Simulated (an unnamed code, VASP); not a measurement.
One calculation of ZnCd3Te4, two programs

```
CELL_PARAMETERS angstrom
4.30028 0.00000 0.00000
0.00000 4.30028 0.00000
0.00000 0.00000 12.16303
ATOMIC_POSITIONS crystal
Zn 0.50000 0.50000 0.50000
Cd 0.00000 0.00000 0.75000
Cd 0.00000 0.00000 0.25000
Cd 0.50000 0.50000 0.00000
Te 0.00000 0.00000 0.50000
Te 0.50000 0.50000 0.25000
Te 0.00000 0.00000 0.00000
Te 0.50000 0.50000 0.75000
```

Alike in both runs: task single point; functional PBE; k mesh 4 × 4 × 2; occupations gaussian, width 0.1 eV; no spin polarisation.

```csv
,VASP,unnamed code
version,VASP 6.6.1,unnamed code
potentials or method,"VASP PAW PBE potentials, release 64 (Zn, Cd, Te), cutoff 500 eV","scalar-relativistic, plane waves, PAW"
valence electrons in the cell,72,136
```

VASP gave:

| Quantity | Value |
| --- | --- |
| gap on the k mesh at the Fermi level (eV) | none |
| pressure (GPa) | -0.3 |
| traceless stress, the component that is largest in VASP (GPa) | -0.65 |
| rms of the force components (eV/Å) | 0.091 |

Problem. What did the unnamed code give for the same quantities?

Solution. gap on the k mesh at the Fermi level (eV): none; pressure (GPa): -0.5; traceless stress, the component that is largest in VASP (GPa): -0.64; rms of the force components (eV/Å): 0.089.

Atom by atom the forces differ by 0.002 eV/Å (rms over components). A gap of «none» marks a metal or a gap that the smearing closes. VASP's potentials hold 72 valence electrons a cell and the unnamed code's 136, so a difference there can come from the potentials and not from the codes.

The k mesh is coarse, so the values compare programs but aren't converged. Spin-orbit coupling is off throughout.

Run times:

|  | VASP | unnamed code |
| --- | --- | --- |
| wall time | not given | 15 s |
| run on | 1 core | 1 thread |
| processor | AMD EPYC 7R13 | Intel Xeon at 2.7 GHz |
| launch command | `mpirun -np 1 vasp_std > vasp.out` | `dft run input.yaml --threads 1 --pin off --max-ram 2560MiB --backend cpu --events-out ev --progress --plain --runs-dir out` |

Each run was timed once on a shared host, so it is rough. A run may also have computed things that aren't shown. The unnamed code was a development build. These times show the scale of the cost.
